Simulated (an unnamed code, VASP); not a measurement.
Ge2N in VASP and in the unnamed code

```
Ge N
1.0
     3.57255   -2.72184    0.00000
     3.57255    2.72184    0.00000
     0.00000    0.00000    5.67052
Ge N
4 2
Direct
  0.79812 0.79812 0.00000
  0.20188 0.20188 0.50000
  0.20188 0.20188 0.00000
  0.79812 0.79812 0.50000
  0.99933 0.00067 0.25000
  0.00067 0.99933 0.75000
```

Alike in both runs: functional PBE; k mesh 4 × 4 × 6; occupations gaussian, width 0.1 eV; no spin polarisation.

The unnamed code relaxed the structure, and its values are those at the end. VASP's run is a single point on that final structure, the one shown.

|  | VASP | unnamed code |
| --- | --- | --- |
| version | VASP 6.6.1 | unnamed code |
| potentials or method | VASP PAW PBE potentials, release 64 (Ge_d, N) | scalar-relativistic, plane waves, PAW |
| plane-wave cutoff (eV) | 520 | 420 |
| valence electrons in the cell | 66 | 66 |

VASP gave:

```
gap on the k mesh at the Fermi level (eV) : none
pressure (GPa)                            : 0.0
rms of the force components (eV/Å)        : 0.008
```

Problem. Estimate the unnamed code's values.

Solution. gap on the k mesh at the Fermi level (eV): none; pressure (GPa): 0.0; rms of the force components (eV/Å): 0.003.

A gap of «none» marks a metal or a gap that the smearing closes. With one functional, cell and mesh, what is left measures potentials, basis and numerics.

The k mesh is coarse, so the values compare programs but aren't converged.

Cost of the runs:

|  | VASP | unnamed code |
| --- | --- | --- |
| wall time | not given | 135 s |
| run on | 1 core | 1 thread |
| processor | virtual AMD Turin | Arm Neoverse V2 |
| launch command | `mpirun -np 1 vasp_std > vasp.out` | `dft run input.yaml --threads 1 --pin off --max-ram 2560MiB --backend cpu --events-out ev --progress --plain --runs-dir out` |

Each run was timed once on a shared host, so it is rough. The unnamed code's time covers its whole relaxation, of 26 steps. The unnamed code was a development build.
